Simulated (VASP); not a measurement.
Crystal: TiSi6Mo.

```
Ti Si Mo
1.0
     0.00000    3.93086    3.93086
     3.93086    0.00000    3.93086
     3.93086    3.93086    0.00000
Ti Si Mo
1 6 1
Direct
  0.50000 0.50000 0.50000
  0.50000 0.00000 0.00000
  0.00000 0.50000 0.50000
  0.00000 0.50000 0.00000
  0.50000 0.00000 0.50000
  0.00000 0.00000 0.50000
  0.50000 0.50000 0.00000
  0.00000 0.00000 0.00000
```

The cell was generated, and may not be a known phase.

| Item | Value |
| --- | --- |
| Program | VASP 6.6.1 |
| Task | relaxation of cell and atoms |
| Functional | PBE |
| Potentials or basis | VASP PAW PBE potentials, release 64 (Ti_sv, Si, Mo_sv) |
| Cutoff | 500 eV |
| k mesh | 4 × 4 × 4 |
| Occupations | gaussian, width 0.2 eV |
| Spin | no spin polarisation |

At the start: pressure -8.4 GPa; volume 15.18 Å³/atom.

**Question.** How do energy, volume and symmetry change on relaxing?

**Answer.** Over 3 steps the energy falls by 29.5 meV/atom and the volume is 14.13 Å³/atom (-7.0 %); space group Fm-3m (No. 225, to 0.1 Å) before and after.

The path:
| step | energy change (eV) | largest force (eV/Å) | pressure (GPa) | volume (Å³) |
| --- | --- | --- | --- | --- |
| 1 | 0.0000 | 0.0000 | -8.37 | 121.48 |
| 2 | -0.1375 | 0.0000 | 6.65 | 108.06 |
| 3 | -0.2361 | 0.0000 | -0.03 | 113.03 |

Final structure:
```cif
data_structure
_symmetry_space_group_name_H-M 'P 1'
_symmetry_Int_Tables_number 1
_cell_length_a 5.4270
_cell_length_b 5.4270
_cell_length_c 5.4270
_cell_angle_alpha 60.000
_cell_angle_beta 60.000
_cell_angle_gamma 60.000
_cell_volume 113.03
loop_
_atom_site_label
_atom_site_type_symbol
_atom_site_fract_x
_atom_site_fract_y
_atom_site_fract_z
_atom_site_occupancy
Ti1 Ti 0.50000 0.50000 0.50000 1
Si1 Si 0.50000 0.00000 0.00000 1
Si2 Si 0.00000 0.50000 0.50000 1
Si3 Si 0.00000 0.50000 0.00000 1
Si4 Si 0.50000 0.00000 0.50000 1
Si5 Si 0.00000 0.00000 0.50000 1
Si6 Si 0.50000 0.50000 0.00000 1
Mo1 Mo 0.00000 0.00000 0.00000 1
```

Time and hardware: the PBE cell relaxation behind this (8 atoms in its input) took 2.4 min of wall time on one MPI rank of Intel Xeon 8481C. Launch command: `mpirun -np 1 vasp_std > vasp.out`. The host was shared with other jobs, which can slow a run.
